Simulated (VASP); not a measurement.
# PtS2 in VASP: single point with r2SCAN+rVV10

Aim: the single point of PtS2 with r2SCAN+rVV10.

Program: VASP 6.6.1. These are calculated values, not measurements. Logs are shortened: lines on timing, memory, paths and dates and some standing lists are left out, and cuts for length are marked.

### Step 1. The cell of the first run

The cell holds a sheet with vacuum, 3 atoms: a = 3.524 Å, b = 3.524 Å, c = 28.720 Å, α = 90.00°, β = 90.00°, γ = 120.00°.

### Step 2. Single point, r2SCAN+rVV10

POSCAR

```
PtS2
1.0
    3.5235586748      0.0000000000      0.0000000000
   -1.7617793374      3.0514913241      0.0000000000
    0.0000000000      0.0000000000     28.7200000024
S Pt
2 1
Direct
    0.3333333333      0.6666666667      0.2431696061
    0.6666666667      0.3333333333      0.3299501710
    0.0000000000      0.0000000000      0.2865598886
```

INCAR.step1

```
  ALGO = Normal
  DIPOL = 0.5 0.5 0.287
  EDIFF = 1E-5
  ENCUT = 440
  GGA = PE
  GGA_COMPAT = False
  IDIPOL = 3
  ISMEAR = 0
  LASPH = True
  LCHARG = False
  LDIPOL = True
  LREAL = False
  LWAVE = True
  NBANDS = 18
  NELM = 120
  NELMDL = -8
  PREC = Accurate
  SIGMA = 0.03
```

INCAR.step2

```
  ALGO = Normal
  BPARAM = 11.95
  CPARAM = 0.0093
  DIPOL = 0.5 0.5 0.287
  EDIFF = 1E-6
  ENCUT = 440
  GGA_COMPAT = False
  IDIPOL = 3
  ISIF = 2
  ISMEAR = 0
  ISTART = 1
  IVDW_NL = 2
  LASPH = True
  LCHARG = True
  LDIPOL = True
  LELF = True
  LMIXTAU = True
  LREAL = False
  LUSE_VDW = True
  LVACPOTAV = True
  LVHAR = True
  LWAVE = False
  METAGGA = R2SCAN
  NBANDS = 18
  NELM = 120
  PREC = Accurate
  SIGMA = 0.03
```

KPOINTS

```
k-points
0
Gamma
  12 12 1
```

Potentials or basis: VASP PAW PBE potentials, release 64 (S, Pt).

Command:

```console
cat potpaw_PBE.64/S/POTCAR potpaw_PBE.64/Pt/POTCAR > POTCAR
cp INCAR.step1 INCAR
mpirun -np 1 vasp_std > vasp.out
cp INCAR.step2 INCAR
mpirun -np 1 vasp_std > vasp.out
```

OUTCAR:

```text
BPARAM = 11.95
   EDIFF = 1E-6
   ENCUT = 440
   ISIF = 2
   ISMEAR = 0
   ISTART = 1
   IVDW_NL = 2
   LASPH = True
   LREAL = False
   METAGGA = R2SCAN
   NELM = 120
   PREC = Accurate

 ion  position               nearest neighbor table
   1  0.333  0.667  0.243-   3 2.39   3 2.39   3 2.39
   2  0.667  0.333  0.330-   3 2.39   3 2.39   3 2.39
   3  0.000  0.000  0.287-   2 2.39   2 2.39   2 2.39   1 2.39   1 2.39   1 2.39

  LATTYP: Found a hexagonal cell.
 ALAT       =     3.5235586748
 C/A-ratio  =     8.1508505046

  Lattice vectors:

 A1 = (   3.5235586748,   0.0000000000,   0.0000000000)
 A2 = (  -1.7617793374,   3.0514913241,   0.0000000000)
 A3 = (   0.0000000000,   0.0000000000,  28.7200000024)

Analysis of symmetry for initial positions (statically):
=====================================================================
 Subroutine PRICEL returns:
 Original cell was already a primitive cell.

 Routine SETGRP: Setting up the symmetry group for a
 hexagonal supercell.

 Subroutine GETGRP returns: Found 12 space group operations
 (whereof  6 operations were pure point group operations)
 out of a pool of 24 trial point group operations.

The static configuration has the point symmetry C_3v.
 The point group associated with its full space group is D_3d.

Analysis of symmetry for dynamics (positions and initial velocities):
=====================================================================
 Subroutine PRICEL returns:
 Original cell was already a primitive cell.

 Routine SETGRP: Setting up the symmetry group for a
 hexagonal supercell.

 Subroutine GETGRP returns: Found 12 space group operations
 (whereof  6 operations were pure point group operations)
 out of a pool of 24 trial point group operations.

The dynamic configuration has the point symmetry C_3v.
 The point group associated with its full space group is D_3d.

 Subroutine INISYM returns: Found 12 space group operations
 (whereof  6 operations are pure point group operations),
 and found     1 'primitive' translations

----------------------------------------------------------------------------------------

                                     Primitive cell

  volume of cell :     308.8006

  direct lattice vectors                    reciprocal lattice vectors
     3.523558675  0.000000000  0.000000000     0.283803987  0.163854308  0.000000000
    -1.761779337  3.051491324  0.000000000     0.000000000  0.327708616  0.000000000
     0.000000000  0.000000000 28.720000002     0.000000000  0.000000000  0.034818942

  length of vectors
     3.523558675  3.523558675 28.720000002     0.327708616  0.327708616  0.034818942

  position of ions in fractional coordinates (direct lattice)
     0.333333333  0.666666667  0.243169606
     0.666666667  0.333333333  0.329950171
     0.000000000  0.000000000  0.286559889

  ion indices of the primitive-cell ions
   primitive index   ion index
                 1           1
                 2           2
                 3           3

----------------------------------------------------------------------------------------

 KPOINTS: k-points

Automatic generation of k-mesh.
 Grid dimensions read from file:
 generate k-points for:   12   12    1

 Generating k-lattice:

  Cartesian coordinates                     Fractional coordinates (reciprocal lattice)
     0.023650332  0.013654526  0.000000000     0.083333333  0.000000000  0.000000000
     0.000000000  0.027309051  0.000000000     0.000000000  0.083333333  0.000000000
     0.000000000  0.000000000  0.034818942     0.000000000  0.000000000  1.000000000

  Length of vectors
     0.027309051  0.027309051  0.034818942

  Shift w.r.t. Gamma in fractional coordinates (k-lattice)
     0.000000000  0.000000000  0.000000000

 Subroutine IBZKPT returns following result:
 ===========================================

 Found     19 irreducible k-points:

 Following reciprocal coordinates:
            Coordinates               Weight
  0.000000  0.000000  0.000000      1.000000
  0.083333  0.000000  0.000000      6.000000
  0.166667 -0.000000  0.000000      6.000000
  0.250000  0.000000  0.000000      6.000000
  0.333333 -0.000000  0.000000      6.000000
  0.416667 -0.000000  0.000000      6.000000
[... 11 lines left out ...]
  0.333333  0.250000  0.000000     12.000000
  0.333333  0.333333  0.000000      2.000000
   k-points           NKPTS =     19   k-points in BZ     NKDIM =     19   number of bands    NBANDS=     18
   number of dos      NEDOS =    301   number of ions     NIONS =      3
   total plane-waves  NPLWV = 112896
   dimension x,y,z NGX =    24 NGY =   24 NGZ =  196
   dimension x,y,z NGXF=    48 NGYF=   48 NGZF=  392
   ions per type =               2   1
   NGX,Y,Z   is equivalent  to a cutoff of  11.32, 11.32, 11.35 a.u.
   NGXF,Y,Z  is equivalent  to a cutoff of  22.65, 22.65, 22.69 a.u.
 SYSTEM =  unknown system
   PREC   = accura    normal or accurate (medium, high low for compatibility)
   ISTART =      1    job   : 0-new  1-cont  2-samecut
   ICHARG =      0    charge: 1-file 2-atom 10-const
   ISPIN  =      1    spin polarized calculation?
   LNONCOLLINEAR =      F non collinear calculations
   LSORBIT =      F    spin-orbit coupling
   LASPH  =      T    aspherical Exc in radial PAW
   ENCUT  =  440.0 eV  32.34 Ry    5.69 a.u.   6.03  6.03 49.12*2*pi/ulx,y,z
   NELM   =    120;   NELMIN=  2; NELMDL=  0     # of ELM steps
   EDIFF  = 0.1E-05   stopping-criterion for ELM
   LREAL  =      F    real-space projection
   EDIFFG = 0.1E-04   stopping-criterion for IOM
   NSW    =      0    number of steps for IOM
   IBRION =     -1    ionic relax: 0-MD 1-quasi-New 2-CG
   NFREE  =      0    steps in history (QN), initial steepest desc. (CG)
   ISIF   =      2    stress and relaxation
   ISYM   =      2    0-nonsym 1-usesym 2-fastsym
   POTIM  = 0.5000    time-step for ionic-motion
   TEBEG  =    0.0;   TEEND  =   0.0 temperature during run
   PSTRESS=    0.0 pullay stress
   NELECT =      22.0000    total number of electrons
   NUPDOWN=      -1.0000    fix difference up-down
   EMIN   =  10.00;   EMAX   =-10.00  energy-range for DOS
   EFERMI =   0.00;   METHOD = LEGACY
   ISMEAR =     0;   SIGMA  =   0.03  broadening in eV -4-tet -1-fermi 0-gaus
   EFERMI_NEDOS =   21; number of points for ismear=-14 and -15
   IALGO  =     38    algorithm
   IMIX   =      4    mixing-type and parameters
     AMIX     =   0.40;   BMIX     =  1.00
     AMIX_MAG =   1.60;   BMIX_MAG =  1.00
  volume/ion in A,a.u.               =     102.93       694.63
  Fermi-wavevector in a.u.,A,eV,Ry     =   0.678666  1.282494  6.266682  0.460588
  Thomas-Fermi vector in A             =   1.756637
   LORBIT       =      0    0 simple, 1 ext, 2 COOP (PROOUT), +10 PAW based schemes
   METAGGA = R2SCAN    functional components
   LHFCALC =     F    Hartree Fock is set to
   AEXX    =    0.0000 exact exchange contribution
   IVDW_NL    =     2    kernel type
   BPARAM     =11.9500
   IVDW    =     0    specifies the selected vdW correction
   LEPSILON=     F    determine dielectric tensor
   LRPA    =     F    only Hartree local field effects (RPA)
 non-spin polarized calculation
 Gauss-broadening in eV      SIGMA  =   0.03
  energy-cutoff  :      440.00
  volume of cell :      308.80
 maximum number of plane-waves:      6542
   NGX = 13   NGY = 13   NGZ = 99

 dipolmoment           0.000000      0.000000      0.000001 electrons x Angstroem

 number of electron      21.9999997 magnetization

 dipolmoment           0.000000      0.000000     -0.000001 electrons x Angstroem

 Free energy of the ion-electron system (eV)
  ---------------------------------------------------
  ext. energy  EPLUGINS =         0.00000000
  ---------------------------------------------------
  free energy    TOTEN  =       -68.17930479 eV

  energy without entropy =      -68.17930479  energy(sigma->0) =      -68.17930479

 E-fermi :  -4.2945     XC(G=0):  -2.2913

 val. band max:       -4.4813728735   @ k =   0.1667   0.1667   0.0000
 cond. band min:      -2.4172819430   @ k =   0.2500   0.0000   0.0000
 fundamental gap:      2.0640909305
 Fermi energy:        -4.2944534068

 k-point     1 :       0.0000    0.0000    0.0000
  band No.  band energies     occupation
      1     -19.1508      2.00000
      2     -16.8534      2.00000
      3     -10.2330      2.00000
      4     -10.2330      2.00000
      5     -10.0036      2.00000
      6      -7.5133      2.00000
[... 10 lines left out ...]
     17       2.3527      0.00000
     18       2.8396      0.00000

 k-point     2 :       0.0833    0.0000    0.0000
  band No.  band energies     occupation
      1     -19.0581      2.00000
      2     -16.8727      2.00000
      3     -10.2309      2.00000
      4     -10.1749      2.00000
      5      -9.9170      2.00000
      6      -7.6462      2.00000
[... 10 lines left out ...]
     17       2.6526      0.00000
     18       2.9970      0.00000

 k-point     3 :       0.1667   -0.0000    0.0000
  band No.  band energies     occupation
      1     -18.7914      2.00000
      2     -16.9256      2.00000
      3     -10.2031      2.00000
      4     -10.0206      2.00000
      5      -9.6687      2.00000
      6      -8.0921      2.00000
[... 10 lines left out ...]
     17       3.0925      0.00000
     18       3.1917      0.00000

 k-point     4 :       0.2500    0.0000    0.0000
  band No.  band energies     occupation
      1     -18.3893      2.00000
      2     -16.9967      2.00000
      3     -10.1416      2.00000
      4      -9.8345      2.00000
      5      -9.3507      2.00000
      6      -8.7331      2.00000
[... 270 lines left out ...]
      4      -9.8178      2.00000
      5      -9.1945      2.00000
      6      -8.3716      2.00000
[... 10 lines left out ...]
     17       5.3687      0.00000
     18       5.4925      0.00000

 k-point    18 :       0.3333    0.2500    0.0000
  band No.  band energies     occupation
      1     -17.2115      2.00000
      2     -17.1129      2.00000
      3     -10.4135      2.00000
      4      -9.8443      2.00000
      5      -9.3346      2.00000
      6      -8.1639      2.00000
[... 10 lines left out ...]
     17       5.6594      0.00000
     18       6.0954      0.00000

 k-point    19 :       0.3333    0.3333    0.0000
  band No.  band energies     occupation
      1     -17.1255      2.00000
      2     -17.1255      2.00000
      3     -10.0462      2.00000
      4      -9.8631      2.00000
      5      -9.8631      2.00000
      6      -8.0647      2.00000
[... 10 lines left out ...]
     17       5.7109      0.00000
     18       5.8184      0.00000

------------------------ aborting loop because EDIFF is reached ----------------------------------------

 vacuum level on the upper side and lower side of the slab       (xc-potential included)         0.000        -0.001

  FORCE on cell =-STRESS in cart. coord.  units (eV):
  Direction    XX          YY          ZZ          XY          YZ          ZX
  --------------------------------------------------------------------------------------
  -------------------------------------------------------------------------------------
  Total        0.0791529      0.0791529      0.0112326      0.0000000     -0.0000000     -0.0000000
  in kB        0.4106761      0.4106761      0.0582791      0.0000000     -0.0000000     -0.0000000
  external PRESSURE =       0.2932104 kB  Pullay stress =       0.0000000 kB

 VOLUME and BASIS-vectors are now :
 -----------------------------------------------------------------------------
  energy-cutoff  :      440.00
  volume of cell :      308.80
      direct lattice vectors                 reciprocal lattice vectors
     3.523558675  0.000000000  0.000000000     0.283803987  0.163854308  0.000000000
    -1.761779337  3.051491324  0.000000000     0.000000000  0.327708616  0.000000000
     0.000000000  0.000000000 28.720000002     0.000000000  0.000000000  0.034818942

 POSITION                                       TOTAL-FORCE (eV/Angst)
 -----------------------------------------------------------------------------------
     -0.00000      2.03433      6.98383         0.000000     -0.000000     -0.013068
      1.76178      1.01716      9.47617        -0.000000      0.000000      0.013068
      0.00000      0.00000      8.23000         0.000000      0.000000      0.000000
 -----------------------------------------------------------------------------------
    total drift:                               -0.000001     -0.000000      0.000035

  FREE ENERGIE OF THE ION-ELECTRON SYSTEM (eV)
  ---------------------------------------------------
  free  energy   TOTEN  =       -68.1793047939 eV

  energy  without entropy=      -68.1793047939  energy(sigma->0) =      -68.17930479

 vacuum level on the upper side and lower side of the slab         2.176         2.176
```

Run time: 11 min. Hardware: 1 thread of Intel Xeon (Emerald Rapids), shared host; peak memory 0.81 GiB.

What came out:

| Item | Value |
| --- | --- |
| Free energy | -68.1793 eV |
| Largest force | 0.013 eV/Å |
| Band gap on the k mesh | 2.06 eV (least direct gap 2.23 eV) |
| Ionisation potential of the upper face | 6.66 eV |

Forces in eV/Å, atoms in the order of the input:
```
S    0.000  0.000 -0.013
S    0.000  0.000  0.013
Pt   0.000  0.000  0.000
```

Levels at points of the mesh, in eV from the valence-band top:
```csv
k point,band 9,band 10,band 11,band 12,band 13,band 14
"(0.00, 0.00, 0.00)",-0.71,-0.19,-0.19,3.52,3.52,6.17
"(0.50, 0.00, 0.00)",-1.98,-1.74,-1.48,3.18,3.29,5.98
```

Caveat: the PAW data sets were made with another functional, which shifts forces and pressure a little; spin-orbit coupling is left out, which moves the levels of the heavy elements.
